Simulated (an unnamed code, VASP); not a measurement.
# GaP2: VASP beside the unnamed code

```xyz
6
Lattice="-3.6532 3.6532 2.3369 3.6532 -3.6532 2.3369 3.6532 3.6532 -2.3369" Properties=species:S:1:pos:R:3 pbc="T T T"
Ga    0.0000    3.6532    1.1685
Ga    0.0000    0.0000    0.0000
P     3.1781    1.8266    0.5842
P     1.8266    3.1781   -0.5842
P     0.4751    1.8266    2.9212
P     1.8266    0.4751    1.7527
```

Change from the starting cell: species swapped into the CdAs2 type (I4_122, No. 98).

Alike in both runs: task relaxation of cell and atoms; functional PBE; k mesh 8 × 8 × 8; occupations gaussian, width 0.1 eV; no spin polarisation.

|  | VASP | unnamed code |
| --- | --- | --- |
| version | VASP 6.6.1 | unnamed code |
| potentials or method | VASP PAW PBE potentials, release 64 (Ga_d, P) | scalar-relativistic, plane waves, PAW |
| plane-wave cutoff (eV) | 600 | 420 |
| valence electrons in the cell | 46 | 46 |

|  | VASP | unnamed code | unnamed code less VASP |
| --- | --- | --- | --- |
| gap on the k mesh at the Fermi level, each at its own relaxed structure (eV) | none | none | - |
| relaxed volume (Å³/atom) | 21.03 | 20.95 | -0.076 |
| relaxed length of the cell vector where the two differ most in proportion (Å) | 5.715 | 5.705 | -0.0091 |

A gap of «none» marks a metal or a gap that the smearing closes.

Run times:

|  | VASP | unnamed code |
| --- | --- | --- |
| wall time | not given | 60 s |
| run on | 1 core | 1 thread |
| processor | Intel Xeon 8259CL | Intel Xeon 6975P-C (Granite Rapids) |
| launch command | `mpirun -np 1 vasp_std > vasp.out` | `dft run input.yaml --threads 1 --pin off --max-ram 2560MiB --backend cpu --events-out ev --progress --plain --runs-dir out` |

Each time is that of a single run on a host shared with other jobs, which can slow it. The unnamed code's time covers its whole relaxation, of 5 steps. The unnamed code was a development build.
